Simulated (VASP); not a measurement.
OsO:

```xyz
2
Lattice="3.3211 0.0000 0.0000 -1.6606 2.8762 0.0000 0.0000 0.0000 4.6590" Properties=species:S:1:pos:R:3 pbc="T T T"
Os    0.0000    0.0000    2.3295
O     0.0000    0.0000    0.0000
```

Base run:

* Program: VASP 6.6.1
* Functional: PBE
* Potentials or basis: VASP PAW PBE potentials, release 64 (Os_sv_GW, O)
* Cutoff: 700 eV
* k mesh: 7 × 7 × 4
* Occupations: gaussian, width 0.05 eV
* Spin: non-collinear spin, zero start, spin-orbit coupling
* Starting moments: [[0.0, 0.0, 0.0], [0.0, 0.0, 0.0]] μB

Its results: pressure -38.4 GPa; net moment 0.00 μB per cell.

The run is repeated on the same cell with these changes: k mesh from 7 × 7 × 4 to 8 × 8 × 5; occupations from gaussian, width 0.05 eV to fermi-dirac, width 0.1 eV. What comes out?

Pressure -38.0 GPa; net moment 0.00 μB per cell.

Caveats: the stress differs along the axes, from -74 to -21 GPa (at least some runs); the stress differs along the axes, from -74 to -20 GPa (at least some runs).

Cost: of two timed runs behind this (PBE single point with spin-orbit coupling; inputs of 2 atoms), the shorter took 2.2 min of wall time and the longer 4 min, on one MPI rank of Intel Xeon Platinum 8259CL (Skylake/Cascade Lake). The hosts were shared with other jobs, which can slow a run.
